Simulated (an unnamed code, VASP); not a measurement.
## TiC2N2 in VASP and in the unnamed code

The input INCAR:

```
SYSTEM = TiC2N2
PREC = Accurate
ENCUT = 520
EDIFF = 1E-6
ISMEAR = 0
SIGMA = 0.1
LREAL = .FALSE.
LASPH = .TRUE.
NELM = 150
ALGO = Normal
ISIF = 2
LWAVE = .FALSE.
LCHARG = .FALSE.
ISPIN = 2
MAGMOM = 1 1 0 0 0 0 0 0 0 0
LORBIT = 11
LMAXMIX = 4
GGA = PE
NBANDS = 45
```

The input KPOINTS:

```
Automatic mesh
0
G
  4 4 6
  0 0 0
```

File POSCAR:

```
TiC2N2
1.0
    7.2662292800      0.0000000000      0.0000000000
    0.0000000000      7.2662292800      0.0000000000
    0.0000000000      0.0000000000      3.6500157400
Ti C N
2 4 4
Direct
    0.0000000000      0.0000000000      0.0000000000
    0.5000000000      0.5000000000      0.0000000000
    0.1885947800      0.8114052200      0.0000000000
    0.8114052200      0.1885947800      0.0000000000
    0.1885947800      0.1885947800      0.0000000000
    0.8114052200      0.8114052200      0.0000000000
    0.3024523200      0.6975476800      0.0000000000
    0.6975476800      0.3024523200      0.0000000000
    0.3024523200      0.3024523200      0.0000000000
    0.6975476800      0.6975476800      0.0000000000
```

Input for the unnamed code:

```yaml
crystal:
  lattice:
    - [7.26622928, 0.0, 0.0]
    - [0.0, 7.26622928, 0.0]
    - [0.0, 0.0, 3.65001574]
  atoms:
    - { symbol: Ti, position: [0.0, 0.0, 0.0], spin: 1.0 }
    - { symbol: Ti, position: [0.5, 0.5, 0.0], spin: 1.0 }
    - { symbol: C, position: [0.18859478, 0.81140522, 0.0] }
    - { symbol: C, position: [0.81140522, 0.18859478, 0.0] }
    - { symbol: C, position: [0.18859478, 0.18859478, 0.0] }
    - { symbol: C, position: [0.81140522, 0.81140522, 0.0] }
    - { symbol: "N", position: [0.30245232, 0.69754768, 0.0] }
    - { symbol: "N", position: [0.69754768, 0.30245232, 0.0] }
    - { symbol: "N", position: [0.30245232, 0.30245232, 0.0] }
    - { symbol: "N", position: [0.69754768, 0.69754768, 0.0] }
basis:
  ecutwfc: 420
kpoints:
  mp_grid: { grid: [4, 4, 6] }
hamiltonian:
  xc: pbe
scf:
  occupations: { method: gaussian, width: 0.1 }
  lower_state_search: "off"
output:
  forces: true
  stress: true
  eigenvalues: true
  populations: true
magnetization:
  spin_polarized: true
```

Alike in both runs: task single point; functional PBE; k mesh 4 × 4 × 6; occupations gaussian, width 0.1 eV; collinear spin.

|  | VASP | unnamed code |
| --- | --- | --- |
| version | VASP 6.6.1 | unnamed code |
| potentials or method | VASP PAW PBE potentials, release 64 (Ti_sv, C, N) | scalar-relativistic, plane waves, PAW |
| plane-wave cutoff (eV) | 520 | 420 |
| valence electrons in the cell | 60 | 60 |

|  | VASP | unnamed code | unnamed code less VASP |
| --- | --- | --- | --- |
| gap on the k mesh at the Fermi level (eV) | none | none | - |
| pressure (GPa) | 9.0 | 8.5 | -0.42 |
| traceless stress, the component that is largest in VASP (GPa) | -10.83 | -10.41 | +0.422 |
| rms of the force components (eV/Å) | 0.922 | 0.895 | -0.0273 |
| net moment per atom (μB) | 0.25 | 0.24 | -0.010 |
| size of the moment on the site where the two differ most (μB) | 0.67 | 0.42 | -0.244 |

Site moments also hang on the region over which each program counts them. Atom by atom the forces differ by 0.183 eV/Å (rms over components). A gap of «none» marks a metal or a gap that the smearing closes.

Noted on VASP's run: the standard files for N, O and F lose accuracy on very short bonds.

Run times:

- unnamed code: 26 s of wall time on 1 thread of an Intel Xeon 6975P-C (Granite Rapids), started by `dft run input.yaml --threads 1 --pin off --max-ram 2560MiB --backend cpu --events-out ev --progress --plain --runs-dir out`.

Each run was timed once on a shared host, so it is rough. A run may also have computed things that aren't shown. The unnamed code was a development build. These times show the scale of the cost.
